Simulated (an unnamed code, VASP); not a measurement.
## Two plane-wave programs on Fe

```
CELL_PARAMETERS angstrom
-1.37485 1.37485 1.37485
1.37485 -1.37485 1.37485
2.74970 2.74970 0.00000
ATOMIC_POSITIONS crystal
Fe 0.00000 0.00000 0.00000
Fe 0.50000 0.50000 0.50000
```

Alike in both runs: task single point; functional LDA; k mesh 20 × 20 × 12; occupations gaussian, width 0.05 eV; collinear spin.

|  | VASP | unnamed code |
| --- | --- | --- |
| version | VASP 6.6.1 | unnamed code |
| potentials or method | VASP PAW LDA potentials, release 64 (Fe) | scalar-relativistic, plane waves, PAW |
| plane-wave cutoff (eV) | 520 | 420 |
| valence electrons in the cell | 16 | 32 |

```tsv
	VASP	unnamed code	unnamed code less VASP
gap on the k mesh at the Fermi level (eV)	none	none	-
pressure (GPa)	-0.5	0.5	+0.96
traceless stress, the component that is largest in VASP (GPa)	-0.09	0.01	+0.094
net moment per atom (μB)	1.97	2.01	+0.035
size of the moment on the site where the two differ most (μB)	1.94	2.01	+0.068
```

LDA's correlation is that of Perdew and Zunger in VASP and of Perdew and Wang (1992) in the unnamed code. Site moments also hang on the region over which each program counts them. A gap of «none» marks a metal or a gap that the smearing closes. VASP's potentials hold 16 valence electrons a cell and the unnamed code's 32, so a difference there can come from the potentials and not from the codes.

Run times:

|  | VASP | unnamed code |
| --- | --- | --- |
| wall time | not given | 65 s |
| run on | 1 core | 1 thread |
| processor | Intel Xeon 6975P-C (Granite Rapids) | Intel Xeon Platinum 8259CL (Skylake/Cascade Lake) |
| launch command | `mpirun -np 1 vasp_std > vasp.out` | `dft run input.yaml --threads 1 --pin off --max-ram 2560MiB --backend cpu --events-out ev --progress --plain --runs-dir out` |

Each time is that of a single run on a shared host, so it is rough. A time includes anything else that the run computed. The unnamed code was a development build.
